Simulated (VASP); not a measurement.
# AgBr (Fm-3m) in VASP: further runs, part 2 of 2

VASP 6.6.1. The steps go on from the part before.

## Step 3: Single point, PBEsol

Contents of INCAR:

```
SYSTEM = AgBr
PREC = Accurate
ENCUT = 500
EDIFF = 1E-6
ISMEAR = 1
SIGMA = 0.05
LREAL = .False.
LASPH = .True.
NELM = 120
ALGO = Normal
ISIF = 2
LWAVE = .False.
LCHARG = .False.
GGA = PS
NBANDS = 16
GGA_COMPAT = .False.
```

Contents of KPOINTS:

```
Automatic mesh
0
Gamma
  6 6 6
  0 0 0
```

Contents of POSCAR:

```
AgBr
1.0
    0.0000000000      2.8927333262      2.8927333262
    2.8927333262      0.0000000000      2.8927333262
    2.8927333262      2.8927333262      0.0000000000
Ag Br
1 1
Direct
    0.0000000000      0.0000000000      0.0000000000
    0.5000000000      0.5000000000      0.5000000000
```

Potentials or basis: VASP PAW PBE potentials, release 64 (Ag, Br).

Run with:

```
> cat potpaw_PBE.64/Ag/POTCAR potpaw_PBE.64/Br/POTCAR > POTCAR
> mpirun -np 1 vasp_std > vasp.out
```

OUTCAR:

```text
SYSTEM = AgBr
   PREC = Accurate
   ENCUT = 500
   EDIFF = 1E-6
   ISMEAR = 1
   LREAL = .False.
   LASPH = .True.
   NELM = 120
   ISIF = 2
   GGA = PS

 ion  position               nearest neighbor table
   1  0.000  0.000  0.000-   2 2.89   2 2.89   2 2.89   2 2.89   2 2.89   2 2.89
   2  0.500  0.500  0.500-   1 2.89   1 2.89   1 2.89   1 2.89   1 2.89   1 2.89

  LATTYP: Found a face centered cubic cell.
 ALAT       =     5.7854666524

  Lattice vectors:

 A1 = (   0.0000000000,   2.8927333262,   2.8927333262)
 A2 = (   2.8927333262,   0.0000000000,   2.8927333262)
[... 480 lines left out ...]

  FORCE on cell =-STRESS in cart. coord.  units (eV):
  Direction    XX          YY          ZZ          XY          YZ          ZX
  --------------------------------------------------------------------------------------
  -------------------------------------------------------------------------------------
  Total       -0.7876714     -0.7876714     -0.7876714      0.0000000     -0.0000000      0.0000000
  in kB      -26.0675650    -26.0675650    -26.0675650      0.0000000     -0.0000000      0.0000000
  external PRESSURE =     -26.0675650 kB  Pullay stress =       0.0000000 kB

 VOLUME and BASIS-vectors are now :
 -----------------------------------------------------------------------------
  energy-cutoff  :      500.00
  volume of cell :       48.41
      direct lattice vectors                 reciprocal lattice vectors
     0.000000000  2.892733326  2.892733326    -0.172846904  0.172846904  0.172846904
     2.892733326  0.000000000  2.892733326     0.172846904 -0.172846904  0.172846904
     2.892733326  2.892733326  0.000000000     0.172846904  0.172846904 -0.172846904

 POSITION                                       TOTAL-FORCE (eV/Angst)
 -----------------------------------------------------------------------------------
      0.00000      0.00000      0.00000         0.000000     -0.000000      0.000000
      2.89273      2.89273      2.89273        -0.000000      0.000000     -0.000000
 -----------------------------------------------------------------------------------
    total drift:                               -0.000000      0.000000      0.000000

  FREE ENERGIE OF THE ION-ELECTRON SYSTEM (eV)
  ---------------------------------------------------
  free  energy   TOTEN  =        -5.6730847934 eV

  energy  without entropy=       -5.6732490182  energy(sigma->0) =       -5.67313953
```

Run time: 11 s. Hardware: 1 thread of Intel Xeon Platinum 8375C at 2.90GHz (Ice Lake), shared host; peak memory 0.16 GiB.

Results:

| Quantity | Value |
| --- | --- |
| Free energy | -5.6731 eV |
| Pressure | -2.6 GPa |
| Band gap on the k mesh | 0.51 eV (least direct gap 2.37 eV) |

Caveat: semilocal functionals underestimate gaps, and a narrow one can read as zero; the PAW data sets were made with another functional, which shifts forces and pressure a little. A k mesh can miss the band edges.

## Step 4: Single point, PBEsol

Contents of INCAR:

```
  PREC = Accurate
  ENCUT = 500
  EDIFF = 1E-6
  ISMEAR = 0
  SIGMA = 0.001
  LREAL = False
  LASPH = True
  NELM = 120
  ALGO = Normal
  ISIF = 2
  LWAVE = False
  LCHARG = False
  GGA = PS
  NBANDS = 16
  GGA_COMPAT = False
```

Contents of KPOINTS:

```
regular mesh
0
Gamma
  6 6 6
```

POSCAR is that of step 3.

Run with:

```
> cat potpaw_PBE.64/Ag/POTCAR potpaw_PBE.64/Br/POTCAR > POTCAR
> mpirun -np 1 vasp_std > vasp.out
```

It took 11 s on 1 thread of Intel Xeon Platinum 8375C at 2.90GHz (Ice Lake), shared host; peak memory 0.17 GiB.

It converged, with:

```yaml
Free_energy: -5.6732 eV
Pressure: -2.6 GPa
Band_gap_on_the_k_mesh: 0.51 eV (least direct gap 2.37 eV)
```

Levels at points of the mesh, in eV from the valence-band top:
```
           k point  band 6  band 7  band 8  band 9  band 10  band 11  band 12  band 13
(0.00, 0.00, 0.00)   -2.72   -1.86   -1.86   -1.86     0.51     9.81     9.81     9.81
(0.50, 0.00, 0.00)   -2.43   -2.10    0.00    0.00     3.61     6.37     6.68     6.68
(0.50, 0.50, 0.00)   -2.57   -2.33   -2.33   -2.25     1.52     6.94     8.81    10.79
```

Caveat: semilocal functionals underestimate gaps, and a narrow one can read as zero; the PAW data sets were made with another functional, which shifts forces and pressure a little. A k mesh can miss the band edges.

## Step 5: The runs side by side

```csv
level,smearing,gap on the mesh (eV),pressure (GPa)
PBEsol+D3(BJ),gaussian 0.01 eV,0.51,-4.7
PBEsol,methfessel-paxton 0.05 eV,0.51,-2.6
PBEsol,gaussian 0.001 eV,0.51,-2.6
```

Alike in all rows: task single point; potentials or basis VASP PAW PBE potentials, release 64 (Ag, Br); no spin polarisation; cell as given; k mesh 6 × 6 × 6; cutoff (eV) 500.

The pressure there spans -4.7 GPa (PBEsol+D3(BJ)) to -2.6 GPa (PBEsol); a positive pressure means that this level wants a larger cell, a negative one a smaller.

Caveats: semilocal functionals underestimate gaps, and a narrow one can read as zero; the PAW data sets were made with another functional, which shifts forces and pressure a little; the cell stands under tension (at least some runs).

Absolute energies hang on the potentials; compare differences alone.
